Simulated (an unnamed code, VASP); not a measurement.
**B3N4: VASP beside the unnamed code**

The input INCAR:

```
ALGO = Normal
DIPOL = 0.5 0.5 0.315
EDIFF = 1E-6
ENCUT = 520
GGA = PE
IDIPOL = 3
ISIF = 2
ISMEAR = 0
IVDW = 12
LASPH = True
LCHARG = False
LDIPOL = True
LREAL = False
LWAVE = False
NBANDS = 42
NELM = 80
PREC = Accurate
SIGMA = 0.05
```

KPOINTS

```
k-points
0
Gamma
  6 8 1
```

Contents of POSCAR:

```
B3N4
1.0
    5.0107822389      0.0000000000      0.0000000000
   -1.2526955597      3.3759068817      0.0000000000
    0.0000000000      0.0000000000     23.4409409452
N B
8 6
Direct
    0.0225224603      0.0900898411      0.1706416141
    0.5225224603      0.0900898411      0.1706416141
    0.3069455752      0.2277823008      0.2610541488
    0.8069455752      0.2277823008      0.2610541488
    0.0866484587      0.3466275527      0.3533460338
    0.5866484587      0.3466275527      0.3533460338
    0.5937108248      0.3748772852      0.5264695207
    0.5937108248      0.3748772852      0.5733959646
    0.2842051402      0.1368205610      0.2007528062
    0.7842051402      0.1368205610      0.2007528062
    0.0673540684      0.2694189847      0.2895469474
    0.5673540684      0.2694189847      0.2895469474
    0.3437108248      0.3748772852      0.3814241487
    0.8437108248      0.3748772852      0.3814241487
```

Input for the unnamed code:

```yaml
crystal:
  lattice:
    - [5.0107822389, 0.0, 0.0]
    - [-1.2526955597, 3.3759068817, 0.0]
    - [0.0, 0.0, 23.4409409452]
  atoms:
    - { symbol: "N", position: [0.0225224603, 0.0900898411, 0.1706416141] }
    - { symbol: "N", position: [0.5225224603, 0.0900898411, 0.1706416141] }
    - { symbol: B, position: [0.2842051402, 0.136820561, 0.2007528062] }
    - { symbol: B, position: [0.7842051402, 0.136820561, 0.2007528062] }
    - { symbol: "N", position: [0.3069455752, 0.2277823008, 0.2610541488] }
    - { symbol: "N", position: [0.8069455752, 0.2277823008, 0.2610541488] }
    - { symbol: B, position: [0.0673540684, 0.2694189847, 0.2895469474] }
    - { symbol: B, position: [0.5673540684, 0.2694189847, 0.2895469474] }
    - { symbol: "N", position: [0.0866484587, 0.3466275527, 0.3533460338] }
    - { symbol: "N", position: [0.5866484587, 0.3466275527, 0.3533460338] }
    - { symbol: B, position: [0.3437108248, 0.3748772852, 0.3814241487] }
    - { symbol: B, position: [0.8437108248, 0.3748772852, 0.3814241487] }
    - { symbol: "N", position: [0.5937108248, 0.3748772852, 0.5264695207] }
    - { symbol: "N", position: [0.5937108248, 0.3748772852, 0.5733959646] }
basis:
  ecutwfc: 420
kpoints:
  mp_grid: { grid: [6, 8, 1] }
hamiltonian:
  xc: pbe
  pseudopotentials: { kind: paw, paw: { folder: soft_1 } }
  dispersion: d3bj
scf:
  occupations: { method: gaussian, width: 0.05 }
output:
  forces: true
  eigenvalues: true
efield:
  axis: 3
  dipole_correction: true
  ramp_width: 0.04
```

Alike in both runs: task single point; functional PBE; dispersion D3(BJ); k mesh 6 × 8 × 1; occupations gaussian, width 0.05 eV; no spin polarisation.

|  | VASP | unnamed code |
| --- | --- | --- |
| version | VASP 6.6.1 | unnamed code |
| potentials or method | VASP PAW PBE potentials, release 64 (N, B) | scalar-relativistic, plane waves, PAW |
| plane-wave cutoff (eV) | 520 | 420 |
| valence electrons in the cell | 58 | 58 |

VASP gave:

* gap on the k mesh at the Fermi level (eV): none
* rms of the force components (eV/Å): 1.170

Which values does the unnamed code return?

gap on the k mesh at the Fermi level (eV): none; rms of the force components (eV/Å): 1.073.

A gap of «none» marks a metal or a gap that the smearing closes. The unnamed code's warnings: vacuum below fermi.

Noted on VASP's run: the standard files for N, O and F lose accuracy on very short bonds.

How long it took:

- unnamed code: 171 s of wall time on 1 thread of an Arm Neoverse N1, started by `dft run input.yaml --threads 1 --pin off --max-ram 3072MiB --backend cpu --events-out ev --progress --plain --runs-dir out`.

Each time is that of a single run on a host shared with other jobs, which can slow it. A time includes anything else that the run computed. The unnamed code was a development build.
